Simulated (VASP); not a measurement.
Crystal: Ti.

```xyz
1
Lattice="0.0000 2.0963 2.0963 2.0963 0.0000 2.0963 2.0963 2.0963 0.0000" Properties=species:S:1:pos:R:3 pbc="T T T"
Ti    0.0000    0.0000    0.0000
```

This isn't the form of Ti at room conditions, which is hcp.

Base run:

* Program: VASP 6.6.1
* Functional: PBE
* Potentials or basis: VASP PAW PBE potentials, release 64 (Ti_sv)
* Cutoff: 520 eV
* k mesh: 20 × 20 × 20
* Occupations: gaussian, width 0.15 eV
* Spin: collinear spin
* Starting moments: [0.875] μB
* Fixed moment: 0.875 μB

Its results: pressure -4.0 GPa; site moments Ti +0.59 μB.

Q: The run is repeated on the same cell with these changes: fixed moment from 0.875 μB to 0.5 μB; moments at the start from [0.88] to [0.5]. What comes out?

A: Pressure -5.2 GPa; site moments Ti +0.33 μB.

Caveats: the cell stands under tension; the total moment is fixed, so each spin has its own Fermi level and the state may be an excited one.

Of two timed runs behind this (PBE single point), the shorter took 74 s of wall time and the longer 85 s, on one MPI rank of AMD EPYC 9R45 (Zen 5) or Intel Xeon 6975P-C (Granite Rapids). Launch command: `mpirun -np 1 vasp_std > vasp.out`. The hosts were shared, so the times are rough.
